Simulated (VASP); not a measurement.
# SiO2 in VASP: further runs

SiO2 is run at these levels: PBEsol+D3(BJ), PBE, PBE+D4, BLYP+D3(BJ); tasks: single point, relaxation of cell and atoms.

Everything below comes from runs of VASP 6.6.1. Logs are shortened: lines on timing, memory, paths and dates and some standing lists are left out, and cuts for length are marked.

## Step 1: The cell of the first run

It takes space group I4/mmm (No. 139, tetragonal). The conventional cell has a = 8.950 Å, b = 8.950 Å, c = 5.244 Å, α = 90.00°, β = 90.00°, γ = 90.00°. Si (site symmetry m2m) has 4 O at 1.60 to 1.61 Å within 2.1 Å. Within 2.1 Å of O (site symmetry m2m) lie 2 Si at 1.61 Å. Within 2.1 Å of O (site symmetry 2/m) lie 2 Si at 1.60 Å.

## Step 2: Single point, PBEsol+D3(BJ)

The input, INCAR:

```
SYSTEM = SiO2
PREC = Accurate
ENCUT = 520
EDIFF = 1E-7
ISMEAR = -1
SIGMA = 0.05
LREAL = .False.
LASPH = .True.
NELM = 60
ALGO = Normal
ISIF = 2
LWAVE = .False.
LCHARG = .False.
GGA = PS
IVDW = 12
NBANDS = 44
```

The input, KPOINTS:

```
Automatic mesh
0
Gamma
  6 6 6
  0 0 0
```

The input, POSCAR:

```
SiO2
1.0
   -4.4747681674      4.4747681674      2.6220240102
    4.4747681674     -4.4747681674      2.6220240102
    4.4747681674      4.4747681674     -2.6220240102
Si O
4 8
Direct
    0.8230295746      0.8230295746      0.6460591492
    0.1769704254      0.8230295746      0.0000000000
    0.8230295746      0.1769704254      0.0000000000
    0.1769704254      0.1769704254      0.3539408508
    0.0000000000      0.7900965887      0.7900965887
    0.2099034113      0.0000000000      0.2099034113
    0.7900965887      0.0000000000      0.7900965887
    0.0000000000      0.2099034113      0.2099034113
    0.0000000000      0.0000000000      0.5000000000
    0.5000000000      0.0000000000      0.0000000000
    0.0000000000      0.5000000000      0.0000000000
    0.5000000000      0.5000000000      0.5000000000
```

Potentials or basis: VASP PAW PBE potentials, release 64 (Si, O).

The run is started by

```bash
$ cat potpaw_PBE.64/Si/POTCAR potpaw_PBE.64/O/POTCAR > POTCAR
$ mpirun -np 1 vasp_std > vasp.out
```

OUTCAR:

```text
SYSTEM = SiO2
   PREC = Accurate
   ENCUT = 520
   EDIFF = 1E-7
   ISMEAR = -1
   LREAL = .False.
   LASPH = .True.
   NELM = 60
   ISIF = 2
   GGA = PS
   IVDW = 12
 IVDW          = 12

 ion  position               nearest neighbor table
   1  0.823  0.823  0.646-   9 1.60  12 1.60   5 1.61   7 1.61
   2  0.177  0.823  0.000-  10 1.60  11 1.60   5 1.61   6 1.61
   3  0.823  0.177  0.000-  10 1.60  11 1.60   7 1.61   8 1.61
   4  0.177  0.177  0.354-   9 1.60  12 1.60   6 1.61   8 1.61
   5  0.000  0.790  0.790-   1 1.61   2 1.61
   6  0.210  0.000  0.210-   2 1.61   4 1.61
   7  0.790  0.000  0.790-   1 1.61   3 1.61
   8  0.000  0.210  0.210-   3 1.61   4 1.61
   9  0.000  0.000  0.500-   1 1.60   4 1.60
  10  0.500  0.000  0.000-   2 1.60   3 1.60
  11  0.000  0.500  0.000-   2 1.60   3 1.60
  12  0.500  0.500  0.500-   1 1.60   4 1.60

  LATTYP: Found a body centered tetragonal cell.
 ALAT       =     8.9495363348
 C/A-ratio  =     0.5859575093

  Lattice vectors:

 A1 = (  -4.4747681674,   4.4747681674,   2.6220240102)
 A2 = (   4.4747681674,  -4.4747681674,   2.6220240102)
 A3 = (   4.4747681674,   4.4747681674,  -2.6220240102)

Analysis of symmetry for initial positions (statically):
=====================================================================
 Subroutine PRICEL returns:
 Original cell was already a primitive cell.

 Routine SETGRP: Setting up the symmetry group for a
 body centered tetragonal supercell.

 Subroutine GETGRP returns: Found 16 space group operations
 (whereof 16 operations were pure point group operations)
 out of a pool of 16 trial point group operations.

The static configuration has the point symmetry D_4h.

Analysis of symmetry for dynamics (positions and initial velocities):
=====================================================================
 Subroutine PRICEL returns:
 Original cell was already a primitive cell.

 Routine SETGRP: Setting up the symmetry group for a
 body centered tetragonal supercell.

 Subroutine GETGRP returns: Found 16 space group operations
 (whereof 16 operations were pure point group operations)
 out of a pool of 16 trial point group operations.

The dynamic configuration has the point symmetry D_4h.

 Subroutine INISYM returns: Found 16 space group operations
 (whereof 16 operations are pure point group operations),
 and found     1 'primitive' translations

----------------------------------------------------------------------------------------

                                     Primitive cell

  volume of cell :     210.0089

  direct lattice vectors                    reciprocal lattice vectors
    -4.474768167  4.474768167  2.622024010     0.000000000  0.111737632  0.190692380
     4.474768167 -4.474768167  2.622024010     0.111737632  0.000000000  0.190692380
     4.474768167  4.474768167 -2.622024010     0.111737632  0.111737632  0.000000000

  length of vectors
     6.849971548  6.849971548  6.849971548     0.221017833  0.221017833  0.158020875

  position of ions in fractional coordinates (direct lattice)
     0.823029575  0.823029575  0.646059149
     0.176970425  0.823029575  0.000000000
     0.823029575  0.176970425  0.000000000
     0.176970425  0.176970425  0.353940851
     0.000000000  0.790096589  0.790096589
     0.209903411  0.000000000  0.209903411
     0.790096589  0.000000000  0.790096589
     0.000000000  0.209903411  0.209903411
     0.000000000  0.000000000  0.500000000
     0.500000000  0.000000000  0.000000000
     0.000000000  0.500000000  0.000000000
     0.500000000  0.500000000  0.500000000

  ion indices of the primitive-cell ions
   primitive index   ion index
                 1           1
                 2           2
                 3           3
                 4           4
                 5           5
                 6           6
                 7           7
                 8           8
                 9           9
                10          10
                11          11
                12          12

----------------------------------------------------------------------------------------

 KPOINTS: Automatic mesh

Automatic generation of k-mesh.
 Grid dimensions read from file:
 generate k-points for:    6    6    6

 Generating k-lattice:

  Cartesian coordinates                     Fractional coordinates (reciprocal lattice)
     0.000000000  0.018622939  0.031782063     0.166666667  0.000000000  0.000000000
     0.018622939  0.000000000  0.031782063     0.000000000  0.166666667  0.000000000
     0.018622939  0.018622939  0.000000000     0.000000000  0.000000000  0.166666667

  Length of vectors
     0.036836305  0.036836305  0.026336812

  Shift w.r.t. Gamma in fractional coordinates (k-lattice)
     0.000000000  0.000000000  0.000000000

 Subroutine IBZKPT returns following result:
 ===========================================

 Found     30 irreducible k-points:

 Following reciprocal coordinates:
            Coordinates               Weight
  0.000000  0.000000  0.000000      1.000000
  0.166667  0.000000  0.000000      8.000000
  0.333333  0.000000 -0.000000      8.000000
  0.500000  0.000000 -0.000000      4.000000
  0.166667  0.166667  0.000000      8.000000
  0.333333  0.166667  0.000000     16.000000
[... 16 lines left out ...]
 -0.333333 -0.333333  0.166667      8.000000
 -0.166667 -0.333333  0.166667      8.000000
 [... further k-points ...]
   k-points           NKPTS =     30   k-points in BZ     NKDIM =     30   number of bands    NBANDS=     44
   number of dos      NEDOS =    301   number of ions     NIONS =     12
   total plane-waves  NPLWV = 157464
   dimension x,y,z NGX =    54 NGY =   54 NGZ =   54
   dimension x,y,z NGXF=   108 NGYF=  108 NGZF=  108
   ions per type =               4   8
   NGX,Y,Z   is equivalent  to a cutoff of  13.11, 13.11, 13.11 a.u.
   NGXF,Y,Z  is equivalent  to a cutoff of  26.21, 26.21, 26.21 a.u.
 SYSTEM =  SiO2
   PREC   = accura    normal or accurate (medium, high low for compatibility)
   ISTART =      0    job   : 0-new  1-cont  2-samecut
   ICHARG =      2    charge: 1-file 2-atom 10-const
   ISPIN  =      1    spin polarized calculation?
   LNONCOLLINEAR =      F non collinear calculations
   LSORBIT =      F    spin-orbit coupling
   LASPH  =      T    aspherical Exc in radial PAW
   ENCUT  =  520.0 eV  38.22 Ry    6.18 a.u.  12.74 12.74 12.74*2*pi/ulx,y,z
   NELM   =     60;   NELMIN=  2; NELMDL= -5     # of ELM steps
   EDIFF  = 0.1E-06   stopping-criterion for ELM
   LREAL  =      F    real-space projection
   EDIFFG = 0.1E-05   stopping-criterion for IOM
   NSW    =      0    number of steps for IOM
   IBRION =     -1    ionic relax: 0-MD 1-quasi-New 2-CG
   NFREE  =      0    steps in history (QN), initial steepest desc. (CG)
   ISIF   =      2    stress and relaxation
   ISYM   =      2    0-nonsym 1-usesym 2-fastsym
   POTIM  = 0.5000    time-step for ionic-motion
   TEBEG  =    0.0;   TEEND  =   0.0 temperature during run
   PSTRESS=    0.0 pullay stress
   NELECT =      64.0000    total number of electrons
   NUPDOWN=      -1.0000    fix difference up-down
   EMIN   =  10.00;   EMAX   =-10.00  energy-range for DOS
   EFERMI =   0.00;   METHOD = LEGACY
   ISMEAR =    -1;   SIGMA  =   0.05  broadening in eV -4-tet -1-fermi 0-gaus
   EFERMI_NEDOS =   21; number of points for ismear=-14 and -15
   IALGO  =     38    algorithm
   IMIX   =      4    mixing-type and parameters
     AMIX     =   0.40;   BMIX     =  1.00
     AMIX_MAG =   1.60;   BMIX_MAG =  1.00
  volume/ion in A,a.u.               =      17.50       118.10
  Fermi-wavevector in a.u.,A,eV,Ry     =   1.101680  2.081874 16.513383  1.213699
  Thomas-Fermi vector in A             =   2.238111
   LORBIT       =      0    0 simple, 1 ext, 2 COOP (PROOUT), +10 PAW based schemes
   GGA     = PS    functional components
   LHFCALC =     F    Hartree Fock is set to
   AEXX    =    0.0000 exact exchange contribution
   IVDW    =    12    specifies the selected vdW correction
   LEPSILON=     F    determine dielectric tensor
   LRPA    =     F    only Hartree local field effects (RPA)
 non-spin polarized calculation
  energy-cutoff  :      520.00
  volume of cell :      210.01
 maximum number of plane-waves:      5722
 NGX is ok and might be reduce to    54
   NGX = 25   NGY = 25   NGZ = 25

 number of electron      64.0000017 magnetization

 Free energy of the ion-electron system (eV)
  ---------------------------------------------------
  ext. energy  EPLUGINS =         0.00000000
  ---------------------------------------------------
  free energy    TOTEN  =       -98.59729277 eV

  energy without entropy =      -98.59729277  energy(sigma->0) =      -98.59729277

 E-fermi :  -0.0347     XC(G=0):  -7.3600

 val. band max:       -1.1554532517   @ k =   0.0000   0.0000   0.0000
 cond. band min:       4.3360154002   @ k =   0.0000   0.0000   0.0000
 fundamental gap:      5.4914686520
 Fermi energy:        -0.0346734466

 k-point     1 :       0.0000    0.0000    0.0000
  band No.  band energies     occupation
      1     -20.5488      2.00000
      2     -19.6676      2.00000
      3     -19.1449      2.00000
      4     -19.1449      2.00000
      5     -18.5160      2.00000
      6     -18.5019      2.00000
[... 36 lines left out ...]
     43       9.8628      0.00000
     44       9.9398      0.00000

 k-point     2 :       0.1667    0.0000    0.0000
  band No.  band energies     occupation
      1     -20.4809      2.00000
      2     -19.6685      2.00000
      3     -19.2445      2.00000
      4     -19.1410      2.00000
      5     -18.5157      2.00000
      6     -18.5048      2.00000
[... 1026 lines left out ...]
 k-point    24 :      -0.1667   -0.3333    0.1667
  band No.  band energies     occupation
      1     -20.1514      2.00000
      2     -19.6684      2.00000
      3     -19.6672      2.00000
      4     -19.1402      2.00000
      5     -18.5223      2.00000
      6     -18.5131      2.00000
[... 36 lines left out ...]
     43       9.8190      0.00000
     44       9.9673      0.00000

 [... further k-points ...]

------------------------ aborting loop because EDIFF is reached ----------------------------------------

 Edisp (eV)   -0.92861

 E8    (eV) :    -0.5148

  FORCE on cell =-STRESS in cart. coord.  units (eV):
  Direction    XX          YY          ZZ          XY          YZ          ZX
  --------------------------------------------------------------------------------------
  -------------------------------------------------------------------------------------
  Total       0.57244     0.57244     0.55436     0.00000     0.00000     0.00000
  in kB       4.36717     4.36717     4.22929     0.00000     0.00000     0.00000
  external pressure =        4.32 kB  Pullay stress =        0.00 kB

 VOLUME and BASIS-vectors are now :
 -----------------------------------------------------------------------------
  energy-cutoff  :      520.00
  volume of cell :      210.01
      direct lattice vectors                 reciprocal lattice vectors
    -4.474768167  4.474768167  2.622024010     0.000000000  0.111737632  0.190692380
     4.474768167 -4.474768167  2.622024010     0.111737632  0.000000000  0.190692380
     4.474768167  4.474768167 -2.622024010     0.111737632  0.111737632  0.000000000

 POSITION                                       TOTAL-FORCE (eV/Angst)
 -----------------------------------------------------------------------------------
      2.89096      2.89096      2.62202        -0.026470     -0.026470     -0.000000
      2.89096     -2.89096      2.62202        -0.026470      0.026470     -0.000000
     -2.89096      2.89096      2.62202         0.026470     -0.026470     -0.000000
      1.58380      1.58380      0.00000         0.026470      0.026470      0.000000
      7.07100      0.00000      0.00000        -0.002614     -0.000000      0.000000
      0.00000      1.87854      0.00000         0.000000      0.002614     -0.000000
      0.00000      7.07100      0.00000         0.000000     -0.002614      0.000000
      1.87854      0.00000      0.00000         0.002614      0.000000     -0.000000
      2.23738      2.23738     -1.31101         0.000000     -0.000000     -0.000000
     -2.23738      2.23738      1.31101         0.000000     -0.000000     -0.000000
      2.23738     -2.23738      1.31101         0.000000      0.000000     -0.000000
      2.23738      2.23738      1.31101         0.000000     -0.000000     -0.000000
 -----------------------------------------------------------------------------------
    total drift:                               -0.000000     -0.000000      0.000000

  FREE ENERGIE OF THE ION-ELECTRON SYSTEM (eV)
  ---------------------------------------------------
  free  energy   TOTEN  =       -99.5259059105 eV

  energy  without entropy=      -99.5259059105  energy(sigma->0) =      -99.52590591
```

It took 10 min on 1 thread of Intel Xeon 8259CL, shared host; peak memory 0.48 GiB.

What came out:

```
Free energy                : -99.5259 eV
Pressure                   : 0.4 GPa
Largest force              : 0.037 eV/Å
Band gap on the k mesh     : 5.49 eV
Dispersion energy per atom : -0.077 eV
```

Forces on the atoms (eV/Å):
```
Si  -0.026 -0.026  0.000
Si  -0.026  0.026  0.000
Si   0.026 -0.026  0.000
Si   0.026  0.026  0.000
O   -0.003  0.000  0.000
O    0.000  0.003  0.000
O    0.000 -0.003  0.000
O    0.003  0.000  0.000
O    0.000  0.000  0.000
O    0.000  0.000  0.000
O    0.000  0.000  0.000
O    0.000  0.000  0.000
```

Caveat: the PAW data sets were made with another functional, which shifts forces and pressure a little. A k mesh can miss the band edges.

## Step 3: Single point, PBE (atoms moved at random)

The input, INCAR:

```
SYSTEM = SiO2
PREC     = Accurate       ! precision mode
ENCUT    = 520            ! plane-wave cutoff, eV
EDIFF    = 1E-6           ! SCF threshold, eV
ISMEAR   = -1             ! smearing method
SIGMA    = 0.05           ! smearing width, eV
LREAL    = .FALSE.        ! projectors in reciprocal space
LASPH    = .TRUE.         ! aspherical terms in the spheres
NELM     = 80             ! most SCF steps
ALGO     = Normal         ! electronic algorithm
ISIF     = 2              ! what is computed and relaxed
LWAVE    = .FALSE.        ! write WAVECAR
LCHARG   = .FALSE.        ! write CHGCAR
GGA      = PE             ! functional
NBANDS   = 44             ! bands
```

The input, KPOINTS:

```
regular mesh
0
G
  6 6 6
  0 0 0
```

The input, POSCAR:

```
SiO2
1.0
   -4.4720405200      4.4720405200      2.6117703500
    4.4720405200     -4.4720405200      2.6117703500
    4.4720405200      4.4720405200     -2.6117703500
Si O
4 8
Direct
    0.8243330000      0.8292860000      0.6461970000
    0.1695900000      0.8223620000     -0.0033930000
    0.8266850000      0.1862520000      0.0059840000
    0.1696330000      0.1738080000      0.3494310000
    0.0066960000      0.7970840000      0.7908490000
    0.2077780000      0.0071020000      0.2123220000
    0.7933450000     -0.0047570000      0.7910620000
    0.0066750000      0.2108910000      0.2091550000
   -0.0004200000     -0.0003530000      0.4958600000
    0.4958030000      0.0008330000      0.0027850000
   -0.0023460000      0.4936580000     -0.0003190000
    0.4981390000      0.4977890000      0.4979250000
```

Potentials or basis: VASP PAW PBE potentials, release 64 (Si, O).

The run is started by

```bash
$ cat potpaw_PBE.64/Si/POTCAR potpaw_PBE.64/O/POTCAR > POTCAR
$ mpirun -np 1 vasp_std > vasp.out
```

OUTCAR:

```text
SYSTEM = SiO2
   PREC = Accurate
   ENCUT = 520
   EDIFF = 1E-6
   ISMEAR = -1
   LREAL = .FALSE.
   LASPH = .TRUE.
   NELM = 80
   ISIF = 2
   GGA = PE

 ion  position               nearest neighbor table
   1  0.824  0.829  0.646-   7 1.55   9 1.61  12 1.63   5 1.64   2 3.14
   2  0.170  0.822  0.997-   5 1.57  10 1.60  11 1.65   6 1.65   1 3.14
   3  0.827  0.186  0.006-  11 1.53   8 1.62  10 1.63   7 1.69   4 3.13
   4  0.170  0.174  0.349-   8 1.55   6 1.56   9 1.58  12 1.62   3 3.13
   5  0.007  0.797  0.791-   2 1.57   1 1.64
   6  0.208  0.007  0.212-   4 1.56   2 1.65
   7  0.793  0.995  0.791-   1 1.55   3 1.69
[... 1358 lines left out ...]
 -----------------------------------------------------------------------------
  energy-cutoff  :      520.00
  volume of cell :      208.93
      direct lattice vectors                 reciprocal lattice vectors
    -4.472040520  4.472040520  2.611770350     0.000000000  0.111805785  0.191441028
     4.472040520 -4.472040520  2.611770350     0.111805785  0.000000000  0.191441028
     4.472040520  4.472040520 -2.611770350     0.111805785  0.111805785  0.000000000

 POSITION                                       TOTAL-FORCE (eV/Angst)
 -----------------------------------------------------------------------------------
      2.91197      2.86767      2.63115        -2.563519      0.164100     -0.794550
      7.37609      1.53764     -0.01216         0.924064      1.839672     -0.285959
     -2.83728      2.89080      2.62993        -2.467735      0.734103     -2.733026
      1.58134      1.54400     -0.01564         1.222171      2.180684      1.105412
      7.07136      0.00206      0.03377        -0.357865     -1.476442     -0.180100
      0.05208      1.84694      0.00668        -3.567309      0.280069     -0.271457
      4.44056      2.63477      2.60531         3.937432     -0.329563      0.016230
      1.84861      0.02209      0.02197         0.757198     -3.066064     -0.113207
      2.21781      2.21721      3.92645         0.599206      0.413330     -0.956049
     -2.20107      2.22598      1.28983        -0.426514      0.589932      0.735615
      2.21672      6.72450      1.28403         1.580814     -1.617934      2.904551
      2.22518      2.22831      1.30067         0.362058      0.288113      0.572540
 -----------------------------------------------------------------------------------
    total drift:                                0.000700      0.000552      0.000288

  FREE ENERGIE OF THE ION-ELECTRON SYSTEM (eV)
  ---------------------------------------------------
  free  energy   TOTEN  =       -94.2836961594 eV

  energy  without entropy=      -94.2836961594  energy(sigma->0) =      -94.28369616
```

stdout:

```text
POSCAR found type information on POSCAR SiO
 POSCAR found :  2 types and      12 ions
 scaLAPACK will be used
 LDA part: xc-table for (Slater+PW92), standard interpolation
 POSCAR, INCAR and KPOINTS ok, starting setup
 FFT: planning ... GRIDC
 FFT: planning ... GRID_SOFT
 FFT: planning ... GRID
 WAVECAR not read
 entering main loop
```

Wall time 43 min (1 thread of Oxide Virtual Turin-like, shared host); peak memory 0.82 GiB.

Results:

* Free energy: -94.2837 eV
* Pressure: 4.9 GPa
* Largest force: 3.951 eV/Å
* Band gap on the k mesh: 5.27 eV (least direct gap 5.31 eV)

Forces on the atoms (eV/Å):
```
Si  -2.564  0.164 -0.795
Si   0.924  1.840 -0.286
Si  -2.468  0.734 -2.733
Si   1.222  2.181  1.105
O   -0.358 -1.476 -0.180
O   -3.567  0.280 -0.271
O    3.937 -0.330  0.016
O    0.757 -3.066 -0.113
O    0.599  0.413 -0.956
O   -0.427  0.590  0.736
O    1.581 -1.618  2.905
O    0.362  0.288  0.573
```

Caveat: the cell differs from its parent crystal (atoms moved at random); the cell stands under pressure; forces of over 1 eV/Å act on the atoms, so gaps and moduli don't describe the material at rest.

(Part 1 of 2 ends here.)
